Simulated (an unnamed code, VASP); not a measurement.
## Two plane-wave programs on Re

```
CELL_PARAMETERS angstrom
1.35567 0.78270 6.56186
-1.35567 0.78270 6.56186
0.00000 -1.56540 6.56186
ATOMIC_POSITIONS crystal
Re 0.00000 0.00000 0.00000
Re 0.22217 0.22217 0.22217
Re 0.77783 0.77783 0.77783
```

Change from the starting cell: volume scaled by 0.94, PAW files.

Alike in both runs: task electric field gradients; functional PBEsol; k mesh 15 × 15 × 15; occupations fermi-dirac, width 0.05 eV; no spin polarisation.

```csv
,VASP,unnamed code
version,VASP 6.6.1,unnamed code
potentials or method,"VASP PAW PBE potentials, release 64 (Re)","PAW with the unnamed code's default frozen-core files, scalar-relativistic"
plane-wave cutoff (eV),520,420
valence electrons in the cell,21,45
```

|  | VASP | unnamed code | unnamed code less VASP |
| --- | --- | --- | --- |
| pressure (GPa) | 19.8 | 19.3 | -0.53 |
| traceless stress, the component that is largest in VASP (GPa) | -0.73 | -0.69 | +0.044 |
| rms of the force components (eV/Å) | 0.025 | 0.027 | +0.0017 |
| size of Vzz on the site where it differs most (V/Å²) | 35.4 | 18.8 | -16.61 |

VASP's potentials were made for PBE, not for PBEsol. Atom by atom the forces differ by 0.002 eV/Å (rms over components). VASP's potentials hold 21 valence electrons a cell and the unnamed code's 45, so a difference there can come from the potentials and not from the codes.

Spin-orbit coupling is off throughout.

Run times:

|  | VASP | unnamed code |
| --- | --- | --- |
| wall time | not given | 18 s |
| run on | 1 core | 1 thread |
| processor | Intel Xeon Platinum 8488C (Sapphire Rapids) | Arm Neoverse V1 |
| launch command | `mpirun -np 1 vasp_std > vasp.out` | `dft run input.yaml --threads 1 --pin off --max-ram 6144MiB --backend cpu --events-out ev --progress --plain --runs-dir out` |

Each time is that of a single run on a shared host, so it is rough. A run may also have computed things that aren't shown. The unnamed code was a development build.
